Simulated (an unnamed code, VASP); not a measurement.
**ScPb in VASP and in the unnamed code**

```
Sc Pb
1.0
     3.69736    0.00000    0.00000
    -1.84868    3.20201    0.00000
     0.00000    0.00000    6.26995
Sc Pb
1 1
Direct
  0.00000 0.00000 0.50000
  0.66667 0.33333 0.00000
```

Alike in both runs: task relaxation of cell and atoms; functional PBE; k mesh 6 × 6 × 4; occupations gaussian, width 0.1 eV; no spin polarisation.

|  | VASP | unnamed code |
| --- | --- | --- |
| version | VASP 6.6.1 | unnamed code |
| potentials or method | VASP PAW PBE potentials, release 64 (Sc_sv, Pb_d), cutoff 600 eV | scalar-relativistic, plane waves, PAW |
| valence electrons in the cell | 25 | 25 |

The unnamed code gave:

- gap on the k mesh at the Fermi level, each at its own relaxed structure (eV): none
- relaxed volume (Å³/atom): 25.68
- relaxed cell length with the largest relative difference (Å): 4.721

Task: What did VASP give for the same quantities?

Result: gap on the k mesh at the Fermi level, each at its own relaxed structure (eV): none; relaxed volume (Å³/atom): 25.75; relaxed cell length with the largest relative difference (Å): 4.738.

A gap of «none» marks a metal or a gap that the smearing closes.

Spin-orbit coupling is off throughout. Noted on VASP's run: the volume moved by over 15 %.
